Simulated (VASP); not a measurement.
Here is a VASP 6.6.1 calculation.

The input POSCAR:

```
AlN
1.0
    3.2923467877      0.0000000000      0.0000000000
   -1.6461733939      2.8512559562      0.0000000000
    0.0000000000      0.0000000000      4.1369586102
Al N
2 2
Direct
    0.3333333333      0.6666666667      0.2500000000
    0.6666666667      0.3333333333      0.7500000000
    0.6666666667      0.3333333333      0.2500000000
    0.3333333333      0.6666666667      0.7500000000
```

File INCAR.step1:

```
PREC = Accurate
ENCUT = 500
EDIFF = 1E-8
ISMEAR = 0
SIGMA = 0.01
LREAL = F
LASPH = T
NELM = 80
ALGO = Normal
LWAVE = T
LCHARG = F
METAGGA = R2SCAN
LMIXTAU = T
```

The input INCAR.step2:

```
PREC = Accurate
ENCUT = 500
EDIFF = 1E-8
ISMEAR = 0
SIGMA = 0.01
LREAL = F
LASPH = T
NELM = 1
ALGO = Exact
LWAVE = T
LCHARG = F
METAGGA = R2SCAN
LMIXTAU = T
NBANDS = 59
LOPTICS = T
ISTART = 1
```

INCAR.step3

```
PREC = Accurate
ENCUT = 500
EDIFF = 1E-8
ISMEAR = 0
SIGMA = 0.01
LREAL = F
LASPH = T
ALGO = EVGW0
LWAVE = F
LCHARG = F
METAGGA = R2SCAN
LMIXTAU = T
NELMGW = 1
NBANDS = 59
ENCUTGW = 150.0
NOMEGA = 96
PRECFOCK = Fast
ISTART = 1
NBANDSGW = 16
OMEGAMAX = 20
```

File KPOINTS:

```
Automatic mesh
0
Gamma
  6 6 4
```

Potentials or basis: VASP PAW PBE potentials, release 64 (Al_GW, N_GW).

Launch:

```sh
$ cat potpaw_PBE.64/Al_GW/POTCAR potpaw_PBE.64/N_GW/POTCAR > POTCAR
$ cp INCAR.step1 INCAR
$ mpirun -np 1 vasp_std > vasp.out
$ cp INCAR.step2 INCAR
$ mpirun -np 1 vasp_std > vasp.out
$ cp INCAR.step3 INCAR
$ mpirun -np 1 vasp_std > vasp.out
```

(1) Predict the quasiparticle gap.

(2) Estimate the least direct quasiparticle gap.

(3) Estimate the band gap of the starting levels on the mesh.

## Answers

(1) 5.08 eV.

(2) 5.08 eV.

(3) 4.05 eV.

Caveat: the k points lie up to 0.38 Å⁻¹ apart; bands, screening cutoff and mesh are small and nothing is extrapolated, so the quasiparticle values aren't converged.

Timing: the VASP run behind this (4 atoms in its input) took 6.7 min of wall time on one MPI rank of Intel Xeon Platinum 8488C (Sapphire Rapids). The host was shared with other jobs.
